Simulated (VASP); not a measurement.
BeTe: single point with PBEsol

The system is BeTe.

```xyz
2
Lattice="0.0000 2.8025 2.8025 2.8025 0.0000 2.8025 2.8025 2.8025 0.0000" Properties=species:S:1:pos:R:3 pbc="T T T"
Be    0.0000    0.0000    0.0000
Te    1.4012    1.4012    1.4012
```

```yaml
Program: VASP 6.6.1
Task: single point
Functional: PBEsol
Potentials_or_basis: VASP PAW PBE potentials, release 64 (Be, Te)
Cutoff: 600 eV
k_mesh: 10 × 10 × 10
Occupations: gaussian, width 0.01 eV
Spin: no spin polarisation
Dipole_correction: no
Further_INCAR_settings: ALGO = Normal; EDIFF = 1e-06; NBANDS = 11
```

```json
{
 "Pressure": "0.2 GPa",
 "Band gap on the k mesh": "1.82 eV (least direct gap 3.59 eV)"
}
```

Levels at points of the mesh, in eV from the valence-band top:
```
           k point  band 1  band 2  band 3  band 4  band 5  band 6  band 7  band 8
(0.00, 0.00, 0.00)  -12.43    0.00    0.00    0.00    3.59    3.59    3.59    3.84
(0.50, 0.00, 0.00)  -11.04   -5.67   -1.16   -1.16    3.07    4.55    4.55    7.66
(0.50, 0.50, 0.00)  -10.54   -5.21   -2.71   -2.71    1.82    2.59    9.80    9.80
```

It took 14 s on 1 thread of Intel(R) Xeon(R) Platinum 8259CL CPU @ 2.50GHz (Skylake/Cascade Lake), with other jobs on the host, peak memory 0.19 GiB.

Caveat: the PAW data sets were made with another functional, which shifts forces and pressure a little; spin-orbit coupling is left out, which moves the levels of the heavy elements. A k mesh can miss the band edges.
